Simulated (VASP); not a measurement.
Set up this calculation in VASP 6.6.1, as the native input.

```yaml
Task: single point
Functional: LDA
Potentials_or_basis: VASP PAW LDA potentials, release 64 (Li_sv, Nb_sv, O)
Cutoff: 520 eV
k_mesh: 6 × 6 × 6
Occupations: gaussian, width 0.02 eV
Spin: no spin polarisation
Dipole_correction: no
Further_INCAR_settings: ALGO = Normal; EDIFF = 1e-06; NBANDS = 45
```

The structure of LiNbO3 lies in POSCAR:

```
LiNbO3
1.0
    2.6246322360      1.5153321280      4.8831947364
   -2.6246322360      1.5153321280      4.8831947364
    0.0000000000     -3.0306642560      4.8831947364
Li Nb O
2 2 6
Direct
    0.3544471641      0.3544471641      0.3544471641
    0.6455528359      0.6455528359      0.6455528359
    0.1460642167      0.1460642167      0.1460642167
    0.8539357833      0.8539357833      0.8539357833
    0.5605918539      0.9615704945      0.2049050778
    0.2049050778      0.5605918539      0.9615704945
    0.9615704945      0.2049050778      0.5605918539
    0.4394081461      0.0384295055      0.7950949222
    0.7950949222      0.4394081461      0.0384295055
    0.0384295055      0.7950949222      0.4394081461
```

This cell differs from its parent crystal: volume scaled by 1.10, then relaxed in part.

One way to write it, as run:

INCAR

```
SYSTEM = LiNbO3
ALGO     = Normal         ! electronic algorithm
EDIFF    = 1E-6           ! SCF threshold, eV
ENCUT    = 520            ! plane-wave cutoff, eV
GGA      = CA             ! functional
ISIF     = 2              ! what is computed and relaxed
ISMEAR   = 0              ! smearing method
LASPH    = .True.         ! aspherical terms in the spheres
LCHARG   = .False.        ! write CHGCAR
LREAL    = .False.        ! projectors in reciprocal space
LWAVE    = .False.        ! write WAVECAR
NBANDS   = 45             ! bands
NELM     = 60             ! most SCF steps
PREC     = Accurate       ! precision mode
SIGMA    = 0.02           ! smearing width, eV
```

KPOINTS

```
k-points
0
Gamma
  6 6 6
  0 0 0
```

Potentials or basis: VASP PAW LDA potentials, release 64 (Li_sv, Nb_sv, O).

Launch:

```sh
$ cat potpaw_LDA.64/Li_sv/POTCAR potpaw_LDA.64/Nb_sv/POTCAR potpaw_LDA.64/O/POTCAR > POTCAR
$ mpirun -np 1 vasp_std > vasp.out
```

It gave:

```json
{"Largest force": "0.047 eV/Å", "Band gap on the k mesh": "3.98 eV, indirect (least direct gap 3.99 eV)"}
```

Run time: 4.3 min on 1 thread of Intel(R) Xeon(R) Platinum 8559C (Emerald Rapids) (shared host), peak memory 0.35 GiB.
